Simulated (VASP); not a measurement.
# MoS2 (R-3m) in VASP: notebook

Aim: see how the results for MoS2 move with the level of theory and the settings. Levels: PBEsol, PBEsol+D4. Tasks: single point.

Everything below comes from runs of VASP 6.6.1. Logs are shortened: lines on timing, memory, paths and dates and some standing lists are left out, and cuts for length are marked.

**1. The cell of the first run**

It takes space group R-3m (No. 166, trigonal). Conventional cell: a = 3.193 Å, b = 3.193 Å, c = 18.232 Å, α = 90.00°, β = 90.00°, γ = 120.00°. Within 3.2 Å of Mo (site symmetry -3m) lie 6 S at 2.42 Å and 6 Mo at 3.19 Å. Within 3.2 Å of S (site symmetry 3m) lie 3 Mo at 2.42 Å and 6 S at 3.19 Å.

**2. Single point, PBEsol**

INCAR reads:

```
  PREC = Accurate
  ENCUT = 500
  EDIFF = 1E-6
  ISMEAR = -1
  SIGMA = 0.001
  LREAL = False
  LASPH = True
  NELM = 120
  ALGO = Normal
  ISIF = 2
  LWAVE = False
  LCHARG = False
  GGA = PS
  NBANDS = 20
  GGA_COMPAT = False
```

KPOINTS reads:

```
regular mesh
0
Gamma
  6 6 6
```

POSCAR reads:

```
MoS2
1.0
    1.5965300489      0.9217570535      6.0772313985
   -1.5965300489      0.9217570535      6.0772313985
    0.0000000000     -1.8435141070      6.0772313985
Mo S
1 2
Direct
    0.0000000000      0.0000000000      0.0000000000
    0.2474267338      0.2474267338      0.2474267338
    0.7525732662      0.7525732662      0.7525732662
```

Potentials or basis: VASP PAW PBE potentials, release 64 (Mo_sv, S).

Launch:

```console
cat potpaw_PBE.64/Mo_sv/POTCAR potpaw_PBE.64/S/POTCAR > POTCAR
mpirun -np 1 vasp_std > vasp.out
```

OUTCAR:

```text
PREC = Accurate
   ENCUT = 500
   EDIFF = 1E-6
   ISMEAR = -1
   LREAL = False
   LASPH = True
   NELM = 120
   ISIF = 2
   GGA = PS

 ion  position               nearest neighbor table
   1  0.000  0.000  0.000-   3 2.42   2 2.42   3 2.42   3 2.42   2 2.42   2 2.42
   2  0.247  0.247  0.247-   1 2.42   1 2.42   1 2.42
   3  0.753  0.753  0.753-   1 2.42   1 2.42   1 2.42

  LATTYP: Found a trigonal (rhomboedric) cell.
 ALAT       =     6.3506917524
 COS(alpha) =     0.8736014411

  Lattice vectors:

 A1 = (   1.5965300489,   0.9217570535,   6.0772313985)
 A2 = (  -1.5965300489,   0.9217570535,   6.0772313985)
 A3 = (   0.0000000000,  -1.8435141070,   6.0772313985)

Analysis of symmetry for initial positions (statically):
=====================================================================
 Subroutine PRICEL returns:
 Original cell was already a primitive cell.

 Routine SETGRP: Setting up the symmetry group for a
 trigonal (rhombohedral) supercell.

 Subroutine GETGRP returns: Found 12 space group operations
 (whereof 12 operations were pure point group operations)
 out of a pool of 12 trial point group operations.

The static configuration has the point symmetry D_3d.

Analysis of symmetry for dynamics (positions and initial velocities):
=====================================================================
 Subroutine PRICEL returns:
 Original cell was already a primitive cell.

 Routine SETGRP: Setting up the symmetry group for a
 trigonal (rhombohedral) supercell.

 Subroutine GETGRP returns: Found 12 space group operations
 (whereof 12 operations were pure point group operations)
 out of a pool of 12 trial point group operations.

The dynamic configuration has the point symmetry D_3d.

 Subroutine INISYM returns: Found 12 space group operations
 (whereof 12 operations are pure point group operations),
 and found     1 'primitive' translations

----------------------------------------------------------------------------------------

                                     Primitive cell

  volume of cell :      53.6600

  direct lattice vectors                    reciprocal lattice vectors
     1.596530049  0.921757054  6.077231399     0.313179198  0.180814094  0.054849538
    -1.596530049  0.921757054  6.077231399    -0.313179198  0.180814094  0.054849538
     0.000000000 -1.843514107  6.077231399     0.000000000 -0.361628188  0.054849538

  length of vectors
     6.350691752  6.350691752  6.350691752     0.365764157  0.365764157  0.365764157

  position of ions in fractional coordinates (direct lattice)
     0.000000000  0.000000000  0.000000000
     0.247426734  0.247426734  0.247426734
     0.752573266  0.752573266  0.752573266

  ion indices of the primitive-cell ions
   primitive index   ion index
                 1           1
                 2           2
                 3           3

----------------------------------------------------------------------------------------

 KPOINTS: regular mesh

Automatic generation of k-mesh.
 Grid dimensions read from file:
 generate k-points for:    6    6    6

 Generating k-lattice:

  Cartesian coordinates                     Fractional coordinates (reciprocal lattice)
     0.052196533  0.030135682  0.009141590     0.166666667  0.000000000 -0.000000000
    -0.052196533  0.030135682  0.009141590     0.000000000  0.166666667 -0.000000000
     0.000000000 -0.060271365  0.009141590    -0.000000000 -0.000000000  0.166666667

  Length of vectors
     0.060960693  0.060960693  0.060960693

  Shift w.r.t. Gamma in fractional coordinates (k-lattice)
     0.000000000  0.000000000  0.000000000

 Subroutine IBZKPT returns following result:
 ===========================================

 Found     32 irreducible k-points:

 Following reciprocal coordinates:
            Coordinates               Weight
  0.000000  0.000000  0.000000      1.000000
  0.166667  0.000000 -0.000000      6.000000
  0.333333  0.000000 -0.000000      6.000000
  0.500000  0.000000 -0.000000      3.000000
  0.166667  0.166667 -0.000000      6.000000
  0.333333  0.166667 -0.000000     12.000000
[... 16 lines left out ...]
  0.500000  0.500000  0.166667      6.000000
 -0.333333  0.500000  0.166667     12.000000
 [... further k-points ...]
   k-points           NKPTS =     32   k-points in BZ     NKDIM =     32   number of bands    NBANDS=     20
   number of dos      NEDOS =    301   number of ions     NIONS =      3
   total plane-waves  NPLWV = 110592
   dimension x,y,z NGX =    48 NGY =   48 NGZ =   48
   dimension x,y,z NGXF=    96 NGYF=   96 NGZF=   96
   ions per type =               1   2
   NGX,Y,Z   is equivalent  to a cutoff of  12.57, 12.57, 12.57 a.u.
   NGXF,Y,Z  is equivalent  to a cutoff of  25.13, 25.13, 25.13 a.u.
 SYSTEM =  unknown system
   PREC   = accura    normal or accurate (medium, high low for compatibility)
   ISTART =      0    job   : 0-new  1-cont  2-samecut
   ICHARG =      2    charge: 1-file 2-atom 10-const
   ISPIN  =      1    spin polarized calculation?
   LNONCOLLINEAR =      F non collinear calculations
   LSORBIT =      F    spin-orbit coupling
   LASPH  =      T    aspherical Exc in radial PAW
   ENCUT  =  500.0 eV  36.75 Ry    6.06 a.u.  11.58 11.58 11.58*2*pi/ulx,y,z
   NELM   =    120;   NELMIN=  2; NELMDL= -5     # of ELM steps
   EDIFF  = 0.1E-05   stopping-criterion for ELM
   LREAL  =      F    real-space projection
   EDIFFG = 0.1E-04   stopping-criterion for IOM
   NSW    =      0    number of steps for IOM
   IBRION =     -1    ionic relax: 0-MD 1-quasi-New 2-CG
   NFREE  =      0    steps in history (QN), initial steepest desc. (CG)
   ISIF   =      2    stress and relaxation
   ISYM   =      2    0-nonsym 1-usesym 2-fastsym
   POTIM  = 0.5000    time-step for ionic-motion
   TEBEG  =    0.0;   TEEND  =   0.0 temperature during run
   PSTRESS=    0.0 pullay stress
   NELECT =      26.0000    total number of electrons
   NUPDOWN=      -1.0000    fix difference up-down
   EMIN   =  10.00;   EMAX   =-10.00  energy-range for DOS
   EFERMI =   0.00;   METHOD = LEGACY
   ISMEAR =    -1;   SIGMA  =   0.00  broadening in eV -4-tet -1-fermi 0-gaus
   EFERMI_NEDOS =   21; number of points for ismear=-14 and -15
   IALGO  =     38    algorithm
   IMIX   =      4    mixing-type and parameters
     AMIX     =   0.40;   BMIX     =  1.00
     AMIX_MAG =   1.60;   BMIX_MAG =  1.00
  volume/ion in A,a.u.               =      17.89       120.71
  Fermi-wavevector in a.u.,A,eV,Ry     =   1.285827  2.429860 22.495194  1.653350
  Thomas-Fermi vector in A             =   2.417938
   LORBIT       =      0    0 simple, 1 ext, 2 COOP (PROOUT), +10 PAW based schemes
   GGA     = PS    functional components
   LHFCALC =     F    Hartree Fock is set to
   AEXX    =    0.0000 exact exchange contribution
   IVDW    =     0    specifies the selected vdW correction
   LEPSILON=     F    determine dielectric tensor
   LRPA    =     F    only Hartree local field effects (RPA)
 non-spin polarized calculation
  energy-cutoff  :      500.00
  volume of cell :       53.66
 maximum number of plane-waves:      1374
 NGX is ok and might be reduce to    48

 number of electron      26.0000001 magnetization

 Free energy of the ion-electron system (eV)
  ---------------------------------------------------
  ext. energy  EPLUGINS =         0.00000000
  ---------------------------------------------------
  free energy    TOTEN  =       -22.64188930 eV

  energy without entropy =      -22.64184962  energy(sigma->0) =      -22.64186946

 E-fermi :   7.3880     XC(G=0): -11.0248

 val. band max:        7.3879917968   @ k =  -0.3333   0.5000   0.3333
 cond. band min:       7.4166949100   @ k =   0.0000   0.0000   0.0000
 fundamental gap:      0.0287031132
 Fermi energy:         7.3880052519

 k-point     1 :       0.0000    0.0000    0.0000
  band No.  band energies     occupation
      1     -54.1140      2.00000
      2     -28.1928      2.00000
      3     -28.1265      2.00000
      4     -28.1265      2.00000
      5      -7.4124      2.00000
      6      -5.8011      2.00000
[... 12 lines left out ...]
     19      14.0301      0.00000
     20      17.1258      0.00000

 k-point     2 :       0.1667    0.0000   -0.0000
  band No.  band energies     occupation
      1     -54.1049      2.00000
      2     -28.2189      2.00000
      3     -28.1746      2.00000
      4     -28.1477      2.00000
      5      -6.9855      2.00000
      6      -5.7152      2.00000
[... 12 lines left out ...]
     19      15.1457      0.00000
     20      16.5971      0.00000

 k-point     3 :       0.3333    0.0000   -0.0000
  band No.  band energies     occupation
      1     -54.0867      2.00000
      2     -28.3996      2.00000
      3     -28.1897      2.00000
      4     -28.1380      2.00000
      5      -6.0645      2.00000
      6      -5.3914      2.00000
[... 12 lines left out ...]
     19      14.8394      0.00000
     20      16.2699      0.00000

 k-point     4 :       0.5000    0.0000   -0.0000
  band No.  band energies     occupation
      1     -54.0776      2.00000
      2     -28.4880      2.00000
      3     -28.2106      2.00000
      4     -28.1196      2.00000
      5      -5.7516      2.00000
      6      -4.8666      2.00000
[... 12 lines left out ...]
     19      14.3721      0.00000
     20      14.7974      0.00000

 k-point     5 :       0.1667    0.1667   -0.0000
  band No.  band energies     occupation
      1     -54.1049      2.00000
      2     -28.2189      2.00000
      3     -28.1746      2.00000
      4     -28.1477      2.00000
      5      -6.9601      2.00000
      6      -5.7557      2.00000
[... 12 lines left out ...]
     19      15.2062      0.00000
     20      16.6540      0.00000
[... 353 lines left out ...]
      6      -5.0721      2.00000
[... 12 lines left out ...]
     19      14.5861      0.00000
     20      15.8286      0.00000

 k-point    22 :      -0.1667    0.3333    0.1667
  band No.  band energies     occupation
      1     -54.0776      2.00000
      2     -28.4419      2.00000
      3     -28.2585      2.00000
      4     -28.1197      2.00000
      5      -5.4879      2.00000
      6      -5.2102      2.00000
[... 12 lines left out ...]
     19      14.7321      0.00000
     20      16.0885      0.00000

 k-point    23 :       0.5000    0.5000    0.1667
  band No.  band energies     occupation
      1     -54.0867      2.00000
      2     -28.3996      2.00000
      3     -28.1897      2.00000
      4     -28.1380      2.00000
      5      -5.8294      2.00000
      6      -5.6540      2.00000
[... 12 lines left out ...]
     19      14.3737      0.00000
     20      16.1951      0.00000

 k-point    24 :      -0.3333    0.5000    0.1667
  band No.  band energies     occupation
      1     -54.0776      2.00000
      2     -28.4419      2.00000
      3     -28.2585      2.00000
      4     -28.1197      2.00000
      5      -5.5372      2.00000
      6      -5.1390      2.00000
[... 12 lines left out ...]
     19      14.3088      0.00000
     20      15.9617      0.00000

 [... further k-points ...]
[... 5 lines left out ...]
  --------------------------------------------------------------------------------------
  -------------------------------------------------------------------------------------
  Total       -1.2274846     -1.2274846     -0.3597304      0.0000000      0.0000000      0.0000000
  in kB      -36.6501747    -36.6501747    -10.7408125      0.0000000      0.0000000      0.0000000
  external PRESSURE =     -28.0137206 kB  Pullay stress =       0.0000000 kB

 VOLUME and BASIS-vectors are now :
 -----------------------------------------------------------------------------
  energy-cutoff  :      500.00
  volume of cell :       53.66
      direct lattice vectors                 reciprocal lattice vectors
     1.596530049  0.921757054  6.077231399     0.313179198  0.180814094  0.054849538
    -1.596530049  0.921757054  6.077231399    -0.313179198  0.180814094  0.054849538
     0.000000000 -1.843514107  6.077231399     0.000000000 -0.361628188  0.054849538

 POSITION                                       TOTAL-FORCE (eV/Angst)
 -----------------------------------------------------------------------------------
      0.00000      0.00000      0.00000         0.000000     -0.000000      0.000000
      0.00000      0.00000      4.51101         0.000000      0.000000      0.092986
      0.00000      0.00000     13.72069         0.000000     -0.000000     -0.092986
 -----------------------------------------------------------------------------------
    total drift:                                0.000000      0.000000      0.000000

  FREE ENERGIE OF THE ION-ELECTRON SYSTEM (eV)
  ---------------------------------------------------
  free  energy   TOTEN  =       -22.6418893007 eV

  energy  without entropy=      -22.6418496189  energy(sigma->0) =      -22.64186946
```

It took 98 s on 1 thread of Intel Xeon 8481C, shared host; peak memory 0.31 GiB.

Results:

```
Free energy            : -22.6419 eV
Pressure               : -2.8 GPa
Largest force          : 0.093 eV/Å
Band gap on the k mesh : zero (bands 13 and 14 overlap by 0.63 eV)
```

Forces on the atoms (eV/Å):
```
Mo   0.000  0.000  0.000
S    0.000  0.000  0.093
S    0.000  0.000 -0.093
```

Stress tensor (GPa, compression positive):
```
-3.67  0.00  0.00
 0.00 -3.67  0.00
 0.00  0.00 -1.07
```

Caveat: the k points lie up to 0.38 Å⁻¹ apart, too coarse for converged energies and pressures of a metal; the PAW data sets were made with another functional, which shifts forces and pressure a little.

[end of part 1 of 2]

The gap in the log of VASP goes by the Fermi energy; the results here count the filled bands.